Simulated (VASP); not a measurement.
# Cd (Fd-3m) in VASP: notebook

Runs on Cd. Level: BLYP. Tasks: single point.

Everything below comes from runs of VASP 6.6.1. Logs are shortened: lines on timing, memory, paths and dates and some standing lists are left out, and cuts for length are marked.

**1. The cell of the first run**

The structure is cubic, space group Fd-3m (No. 227). Conventional cell: a = 7.169 Å, b = 7.169 Å, c = 7.169 Å, α = 90.00°, β = 90.00°, γ = 90.00°. Within 4.1 Å of Cd (site symmetry -43m) lie 4 Cd at 3.10 Å.

This isn't the form of Cd at room conditions, which is hcp.

**2. Single point, BLYP (46.06 Å³/atom)**

The input, INCAR:

```
  AGGAC = 1.0
  AGGAX = 1.0
  ALDAC = 0.0
  ALDAX = 1.0
  ALGO = Normal
  EDIFF = 1E-6
  ENCUT = 520
  GGA = B5
  ISIF = 2
  ISMEAR = -1
  LASPH = T
  LCHARG = F
  LREAL = F
  LWAVE = F
  NBANDS = 19
  NELM = 80
  PREC = Accurate
  SIGMA = 0.1
```

The input, KPOINTS:

```
k-points
0
Gamma
  9 9 9
```

The input, POSCAR:

```
Cd
1.0
    0.0000000000      3.5846813291      3.5846813291
    3.5846813291      0.0000000000      3.5846813291
    3.5846813291      3.5846813291      0.0000000000
Cd
2
Direct
    0.1250000000      0.1250000000      0.1250000000
    0.8750000000      0.8750000000      0.8750000000
```

Potentials or basis: VASP PAW PBE potentials, release 64 (Cd).

Command:

```
$ cat potpaw_PBE.64/Cd/POTCAR > POTCAR
$ mpirun -np 1 vasp_std > vasp.out
```

OUTCAR:

```text
EDIFF = 1E-6
   ENCUT = 520
   GGA = B5
   ISIF = 2
   ISMEAR = -1
   LASPH = T
   LREAL = F
   NELM = 80
   PREC = Accurate

 ion  position               nearest neighbor table
   1  0.125  0.125  0.125-   2 3.10   2 3.10   2 3.10   2 3.10
   2  0.875  0.875  0.875-   1 3.10   1 3.10   1 3.10   1 3.10

  LATTYP: Found a face centered cubic cell.
 ALAT       =     7.1693626582

  Lattice vectors:

 A1 = (   0.0000000000,   3.5846813291,   3.5846813291)
 A2 = (   3.5846813291,   0.0000000000,   3.5846813291)
 A3 = (   3.5846813291,   3.5846813291,   0.0000000000)

Analysis of symmetry for initial positions (statically):
=====================================================================
 Subroutine PRICEL returns:
 Original cell was already a primitive cell.

 Routine SETGRP: Setting up the symmetry group for a
 face centered cubic supercell.

 Subroutine GETGRP returns: Found 48 space group operations
 (whereof 12 operations were pure point group operations)
 out of a pool of 48 trial point group operations.

The static configuration has the point symmetry D_3d.
 The point group associated with its full space group is O_h .

Analysis of symmetry for dynamics (positions and initial velocities):
=====================================================================
 Subroutine PRICEL returns:
 Original cell was already a primitive cell.

 Routine SETGRP: Setting up the symmetry group for a
 face centered cubic supercell.

 Subroutine GETGRP returns: Found 48 space group operations
 (whereof 12 operations were pure point group operations)
 out of a pool of 48 trial point group operations.

The dynamic configuration has the point symmetry D_3d.
 The point group associated with its full space group is O_h .

 Subroutine INISYM returns: Found 48 space group operations
 (whereof 12 operations are pure point group operations),
 and found     1 'primitive' translations

----------------------------------------------------------------------------------------

                                     Primitive cell

  volume of cell :      92.1259

  direct lattice vectors                    reciprocal lattice vectors
     0.000000000  3.584681329  3.584681329    -0.139482413  0.139482413  0.139482413
     3.584681329  0.000000000  3.584681329     0.139482413 -0.139482413  0.139482413
     3.584681329  3.584681329  0.000000000     0.139482413  0.139482413 -0.139482413

  length of vectors
     5.069504952  5.069504952  5.069504952     0.241590625  0.241590625  0.241590625

  position of ions in fractional coordinates (direct lattice)
     0.125000000  0.125000000  0.125000000
     0.875000000  0.875000000  0.875000000

  ion indices of the primitive-cell ions
   primitive index   ion index
                 1           1
                 2           2

----------------------------------------------------------------------------------------

 KPOINTS: k-points

Automatic generation of k-mesh.
 Grid dimensions read from file:
 generate k-points for:    9    9    9

 Generating k-lattice:

  Cartesian coordinates                     Fractional coordinates (reciprocal lattice)
    -0.015498046  0.015498046  0.015498046     0.111111111  0.000000000  0.000000000
     0.015498046 -0.015498046  0.015498046     0.000000000  0.111111111  0.000000000
     0.015498046  0.015498046 -0.015498046     0.000000000  0.000000000  0.111111111

  Length of vectors
     0.026843403  0.026843403  0.026843403

  Shift w.r.t. Gamma in fractional coordinates (k-lattice)
     0.000000000  0.000000000  0.000000000

 Subroutine IBZKPT returns following result:
 ===========================================

 Found     35 irreducible k-points:

 Following reciprocal coordinates:
            Coordinates               Weight
  0.000000  0.000000  0.000000      1.000000
  0.111111  0.000000  0.000000      8.000000
  0.222222  0.000000  0.000000      8.000000
  0.333333  0.000000  0.000000      8.000000
  0.444444  0.000000  0.000000      8.000000
  0.111111  0.111111  0.000000      6.000000
[... 16 lines left out ...]
 -0.333333  0.333333  0.000000     12.000000
  0.444444  0.444444  0.000000      6.000000
 [... further k-points ...]
   k-points           NKPTS =     35   k-points in BZ     NKDIM =     35   number of bands    NBANDS=     19
   number of dos      NEDOS =    301   number of ions     NIONS =      2
   total plane-waves  NPLWV =  64000
   dimension x,y,z NGX =    40 NGY =   40 NGZ =   40
   dimension x,y,z NGXF=    80 NGYF=   80 NGZF=   80
   ions per type =               2
   NGX,Y,Z   is equivalent  to a cutoff of  13.12, 13.12, 13.12 a.u.
   NGXF,Y,Z  is equivalent  to a cutoff of  26.23, 26.23, 26.23 a.u.
 SYSTEM =  unknown system
   PREC   = accura    normal or accurate (medium, high low for compatibility)
   ISTART =      0    job   : 0-new  1-cont  2-samecut
   ICHARG =      2    charge: 1-file 2-atom 10-const
   ISPIN  =      1    spin polarized calculation?
   LNONCOLLINEAR =      F non collinear calculations
   LSORBIT =      F    spin-orbit coupling
   LASPH  =      T    aspherical Exc in radial PAW
   ENCUT  =  520.0 eV  38.22 Ry    6.18 a.u.   9.43  9.43  9.43*2*pi/ulx,y,z
   NELM   =     80;   NELMIN=  2; NELMDL= -5     # of ELM steps
   EDIFF  = 0.1E-05   stopping-criterion for ELM
   LREAL  =      F    real-space projection
   EDIFFG = 0.1E-04   stopping-criterion for IOM
   NSW    =      0    number of steps for IOM
   IBRION =     -1    ionic relax: 0-MD 1-quasi-New 2-CG
   NFREE  =      0    steps in history (QN), initial steepest desc. (CG)
   ISIF   =      2    stress and relaxation
   ISYM   =      2    0-nonsym 1-usesym 2-fastsym
   POTIM  = 0.5000    time-step for ionic-motion
   TEBEG  =    0.0;   TEEND  =   0.0 temperature during run
   PSTRESS=    0.0 pullay stress
   NELECT =      24.0000    total number of electrons
   NUPDOWN=      -1.0000    fix difference up-down
   EMIN   =  10.00;   EMAX   =-10.00  energy-range for DOS
   EFERMI =   0.00;   METHOD = LEGACY
   ISMEAR =    -1;   SIGMA  =   0.10  broadening in eV -4-tet -1-fermi 0-gaus
   EFERMI_NEDOS =   21; number of points for ismear=-14 and -15
   IALGO  =     38    algorithm
   IMIX   =      4    mixing-type and parameters
     AMIX     =   0.40;   BMIX     =  1.00
     AMIX_MAG =   1.60;   BMIX_MAG =  1.00
  volume/ion in A,a.u.               =      46.06       310.85
  Fermi-wavevector in a.u.,A,eV,Ry     =   1.045566  1.975833 14.873995  1.093208
  Thomas-Fermi vector in A             =   2.180367
   LORBIT       =      0    0 simple, 1 ext, 2 COOP (PROOUT), +10 PAW based schemes
   GGA     = B5    functional components
   LHFCALC =     F    Hartree Fock is set to
   AEXX    =    0.0000 exact exchange contribution
   IVDW    =     0    specifies the selected vdW correction
   LEPSILON=     F    determine dielectric tensor
   LRPA    =     F    only Hartree local field effects (RPA)
 non-spin polarized calculation
  energy-cutoff  :      520.00
  volume of cell :       92.13
 maximum number of plane-waves:      2505
 NGX is ok and might be reduce to    40

 number of electron      23.9999988 magnetization

 Free energy of the ion-electron system (eV)
  ---------------------------------------------------
  ext. energy  EPLUGINS =         0.00000000
  ---------------------------------------------------
  free energy    TOTEN  =        -0.22553597 eV

  energy without entropy =       -0.18699937  energy(sigma->0) =       -0.20626767

 E-fermi :  -0.0640     XC(G=0):  -6.7431

 val. band max:       -0.2231768014   @ k =  -0.3333   0.3333   0.0000
 cond. band min:      -0.0575883129   @ k =  -0.3333   0.3333   0.1111
 fundamental gap:      0.1655884885
 Fermi energy:        -0.0639749655

 k-point     1 :       0.0000    0.0000    0.0000
  band No.  band energies     occupation
      1      -9.0280      2.00000
      2      -9.0280      2.00000
      3      -9.0280      2.00000
      4      -8.9900      2.00000
      5      -8.9900      2.00000
      6      -8.5762      2.00000
[... 11 lines left out ...]
     18       4.5535      0.00000
     19       6.3211      0.00000

 k-point     2 :       0.1111    0.0000    0.0000
  band No.  band energies     occupation
      1      -9.0461      2.00000
      2      -9.0461      2.00000
      3      -9.0259      2.00000
      4      -8.9654      2.00000
      5      -8.9654      2.00000
      6      -8.5871      2.00000
[... 11 lines left out ...]
     18       5.1602      0.00000
     19       6.9470      0.00000

 k-point     3 :       0.2222    0.0000    0.0000
  band No.  band energies     occupation
      1      -9.0638      2.00000
      2      -9.0638      2.00000
      3      -9.0208      2.00000
      4      -8.9334      2.00000
      5      -8.9334      2.00000
      6      -8.6044      2.00000
[... 11 lines left out ...]
     18       6.3073      0.00000
     19       7.3694      0.00000

 k-point     4 :       0.3333    0.0000    0.0000
  band No.  band energies     occupation
      1      -9.0704      2.00000
      2      -9.0704      2.00000
      3      -9.0152      2.00000
      4      -8.9152      2.00000
      5      -8.9152      2.00000
      6      -8.6223      2.00000
[... 11 lines left out ...]
     18       6.9557      0.00000
     19       7.6759      0.00000

 k-point     5 :       0.4444    0.0000    0.0000
  band No.  band energies     occupation
      1      -9.0704      2.00000
      2      -9.0704      2.00000
      3      -9.0115      2.00000
      4      -8.9109      2.00000
      5      -8.9109      2.00000
      6      -8.6359      2.00000
[... 11 lines left out ...]
     18       6.7300      0.00000
     19       9.1471      0.00000

 k-point     6 :       0.1111    0.1111    0.0000
  band No.  band energies     occupation
      1      -9.0557      2.00000
      2      -9.0352      2.00000
      3      -9.0352      2.00000
      4      -8.9747      2.00000
      5      -8.9409      2.00000
      6      -8.6319      2.00000
[... 11 lines left out ...]
     18       5.3835      0.00000
     19       7.0940      0.00000

 k-point     7 :       0.2222    0.1111    0.0000
  band No.  band energies     occupation
      1      -9.0735      2.00000
      2      -9.0488      2.00000
      3      -9.0323      2.00000
      4      -8.9488      2.00000
      5      -8.9048      2.00000
      6      -8.6707      2.00000
[... 11 lines left out ...]
     18       6.0252      0.00000
     19       7.4086      0.00000

 k-point     8 :       0.3333    0.1111    0.0000
  band No.  band energies     occupation
      1      -9.0878      2.00000
      2      -9.0608      2.00000
      3      -9.0180      2.00000
      4      -8.9226      2.00000
      5      -8.8808      2.00000
      6      -8.6903      2.00000
[... 256 lines left out ...]
 k-point    20 :       0.3333    0.3333    0.0000
  band No.  band energies     occupation
      1      -9.0699      2.00000
      2      -9.0699      2.00000
      3      -9.0576      2.00000
      4      -8.8645      2.00000
      5      -8.8390      2.00000
      6      -8.7719      2.00000
[... 11 lines left out ...]
     18       7.9823      0.00000
     19       8.4829      0.00000

 k-point    21 :       0.4444    0.3333    0.0000
  band No.  band energies     occupation
      1      -9.0972      2.00000
      2      -9.0776      2.00000
      3      -9.0155      2.00000
      4      -8.8723      2.00000
      5      -8.8275      2.00000
      6      -8.7376      2.00000
[... 11 lines left out ...]
     18       8.1896      0.00000
     19      10.0016      0.00000

 k-point    22 :      -0.4444    0.3333    0.0000
  band No.  band energies     occupation
      1      -9.1210      2.00000
      2      -9.0856      2.00000
      3      -8.9750      2.00000
      4      -8.8539      2.00000
      5      -8.7935      2.00000
      6      -8.7460      2.00000
[... 11 lines left out ...]
     18       7.8417      0.00000
     19       9.0923      0.00000

 k-point    23 :      -0.3333    0.3333    0.0000
  band No.  band energies     occupation
      1      -9.1273      2.00000
      2      -9.0921      2.00000
      3      -8.9593      2.00000
      4      -8.8104      2.00000
      5      -8.7867      2.00000
      6      -8.7840      2.00000
[... 11 lines left out ...]
     18       7.1985      0.00000
     19       7.8097      0.00000

 k-point    24 :       0.4444    0.4444    0.0000
  band No.  band energies     occupation
      1      -9.0806      2.00000
      2      -9.0806      2.00000
      3      -9.0120      2.00000
      4      -8.9366      2.00000
      5      -8.7840      2.00000
      6      -8.6996      2.00000
[... 11 lines left out ...]
     18       9.1301      0.00000
     19       9.8923      0.00000

 [... further k-points ...]

------------------------ aborting loop because EDIFF is reached ----------------------------------------

  FORCE on cell =-STRESS in cart. coord.  units (eV):
  Direction    XX          YY          ZZ          XY          YZ          ZX
  --------------------------------------------------------------------------------------
  -------------------------------------------------------------------------------------
  Total       -0.1149629     -0.1149629     -0.1149629     -0.0000000      0.0000000      0.0000000
  in kB       -1.9993404     -1.9993404     -1.9993404     -0.0000000      0.0000000      0.0000000
  external PRESSURE =      -1.9993404 kB  Pullay stress =       0.0000000 kB

 VOLUME and BASIS-vectors are now :
 -----------------------------------------------------------------------------
  energy-cutoff  :      520.00
  volume of cell :       92.13
      direct lattice vectors                 reciprocal lattice vectors
     0.000000000  3.584681329  3.584681329    -0.139482413  0.139482413  0.139482413
     3.584681329  0.000000000  3.584681329     0.139482413 -0.139482413  0.139482413
     3.584681329  3.584681329  0.000000000     0.139482413  0.139482413 -0.139482413

 POSITION                                       TOTAL-FORCE (eV/Angst)
 -----------------------------------------------------------------------------------
      0.89617      0.89617      0.89617        -0.000000      0.000000     -0.000000
      6.27319      6.27319      6.27319         0.000000     -0.000000      0.000000
 -----------------------------------------------------------------------------------
    total drift:                                0.000000      0.000000     -0.000000

  FREE ENERGIE OF THE ION-ELECTRON SYSTEM (eV)
  ---------------------------------------------------
  free  energy   TOTEN  =        -0.2255359721 eV

  energy  without entropy=       -0.1869993739  energy(sigma->0) =       -0.20626767
```

It took 61 s on 1 thread of Intel Xeon 8481C, shared host; peak memory 0.26 GiB.

Results:

```yaml
Free_energy: -0.2255 eV
Pressure: -0.2 GPa
Band_gap_on_the_k_mesh: zero (bands 12 and 13 overlap by 2.97 eV)
```

Caveat: the PAW data sets were made with another functional, which shifts forces and pressure a little.

**3. Single point, BLYP (47.83 Å³/atom)**

This run uses another cell than the first one, of 47.83 Å³/atom.

The input, INCAR:

```
SYSTEM = Cd
PREC = Accurate ; ENCUT = 520
EDIFF = 1E-7 ; ISMEAR = -1
SIGMA = 0.1 ; LREAL = .FALSE.
LASPH = .TRUE. ; NELM = 60
ALGO = Normal ; ISIF = 2
LWAVE = .FALSE. ; LCHARG = .FALSE.
GGA = B5 ; ALDAX = 1.0
AGGAX = 1.0 ; AGGAC = 1.0
ALDAC = 0.0 ; NBANDS = 19
```

The input, KPOINTS:

```
Automatic mesh
0
G
  9 9 9
  0 0 0
```

The input, POSCAR:

```
Cd
1.0
    0.0000000000      3.6300618596      3.6300618596
    3.6300618596      0.0000000000      3.6300618596
    3.6300618596      3.6300618596      0.0000000000
Cd
2
Direct
    0.1250000000      0.1250000000      0.1250000000
    0.8750000000      0.8750000000      0.8750000000
```

Potentials or basis: VASP PAW PBE potentials, release 64 (Cd).

Command:

```
$ cat potpaw_PBE.64/Cd/POTCAR > POTCAR
$ mpirun -np 1 vasp_std > vasp.out
```

OUTCAR:

```text
SYSTEM = Cd
   PREC = Accurate
   ENCUT = 520
   EDIFF = 1E-7
   ISMEAR = -1
   LREAL = .FALSE.
   LASPH = .TRUE.
   NELM = 60
   ISIF = 2
   GGA = B5

 ion  position               nearest neighbor table
   1  0.125  0.125  0.125-   2 3.14   2 3.14   2 3.14   2 3.14
   2  0.875  0.875  0.875-   1 3.14   1 3.14   1 3.14   1 3.14

  LATTYP: Found a face centered cubic cell.
 ALAT       =     7.2601237192

  Lattice vectors:

 A1 = (   0.0000000000,   3.6300618596,   3.6300618596)
 A2 = (   3.6300618596,   0.0000000000,   3.6300618596)
 A3 = (   3.6300618596,   3.6300618596,   0.0000000000)

Analysis of symmetry for initial positions (statically):
=====================================================================
 Subroutine PRICEL returns:
 Original cell was already a primitive cell.

 Routine SETGRP: Setting up the symmetry group for a
 face centered cubic supercell.

[... 162 lines left out ...]
  ext. energy  EPLUGINS =         0.00000000
  ---------------------------------------------------
  free energy    TOTEN  =        -0.21943952 eV

  energy without entropy =       -0.18180364  energy(sigma->0) =       -0.20062158

 E-fermi :  -0.1485     XC(G=0):  -6.5989

 val. band max:       -0.2835925257   @ k =  -0.3333   0.3333   0.0000
 cond. band min:      -0.1295775498   @ k =  -0.3333   0.3333   0.1111
 fundamental gap:      0.1540149759
 Fermi energy:        -0.1484995375

 k-point     1 :       0.0000    0.0000    0.0000
  band No.  band energies     occupation
      1      -9.0939      2.00000
      2      -9.0939      2.00000
      3      -9.0939      2.00000
      4      -9.0579      2.00000
      5      -9.0579      2.00000
      6      -8.6758      2.00000
[... 505 lines left out ...]
      6      -8.7920      2.00000
[... 11 lines left out ...]
     18       8.7481      0.00000
     19       9.4714      0.00000

 [... further k-points ...]

------------------------ aborting loop because EDIFF is reached ----------------------------------------

  FORCE on cell =-STRESS in cart. coord.  units (eV):
  Direction    XX          YY          ZZ          XY          YZ          ZX
  --------------------------------------------------------------------------------------
  -------------------------------------------------------------------------------------
  Total       -0.2184236     -0.2184236     -0.2184236      0.0000000     -0.0000000      0.0000000
  in kB       -3.6579532     -3.6579532     -3.6579532      0.0000000     -0.0000000      0.0000000
  external PRESSURE =      -3.6579532 kB  Pullay stress =       0.0000000 kB

 VOLUME and BASIS-vectors are now :
 -----------------------------------------------------------------------------
  energy-cutoff  :      520.00
  volume of cell :       95.67
      direct lattice vectors                 reciprocal lattice vectors
     0.000000000  3.630061860  3.630061860    -0.137738700  0.137738700  0.137738700
     3.630061860  0.000000000  3.630061860     0.137738700 -0.137738700  0.137738700
     3.630061860  3.630061860  0.000000000     0.137738700  0.137738700 -0.137738700

 POSITION                                       TOTAL-FORCE (eV/Angst)
 -----------------------------------------------------------------------------------
      0.90752      0.90752      0.90752         0.000000     -0.000000      0.000000
      6.35261      6.35261      6.35261        -0.000000      0.000000     -0.000000
 -----------------------------------------------------------------------------------
    total drift:                                0.000000      0.000000     -0.000000

  FREE ENERGIE OF THE ION-ELECTRON SYSTEM (eV)
  ---------------------------------------------------
  free  energy   TOTEN  =        -0.2194395226 eV

  energy  without entropy=       -0.1818036424  energy(sigma->0) =       -0.20062158
```

Run time: 70 s. Hardware: 1 thread of Intel Xeon 8481C, shared host; peak memory 0.25 GiB.

What came out:

* Free energy: -0.2194 eV
* Pressure: -0.4 GPa
* Band gap on the k mesh: zero (bands 12 and 13 overlap by 2.65 eV)

Levels at points of the mesh, in eV from the Fermi level:
```tsv
k point	band 8	band 9	band 10	band 11	band 12	band 13	band 14	band 15	band 16	band 17
(0.00, 0.00, 0.00)	-8.53	-8.46	-8.46	-5.58	2.52	3.26	3.26	3.26	4.49	4.49
```

Caveat: the PAW data sets were made with another functional, which shifts forces and pressure a little.

The gap in the log of VASP goes by the Fermi energy; the results here count the filled bands.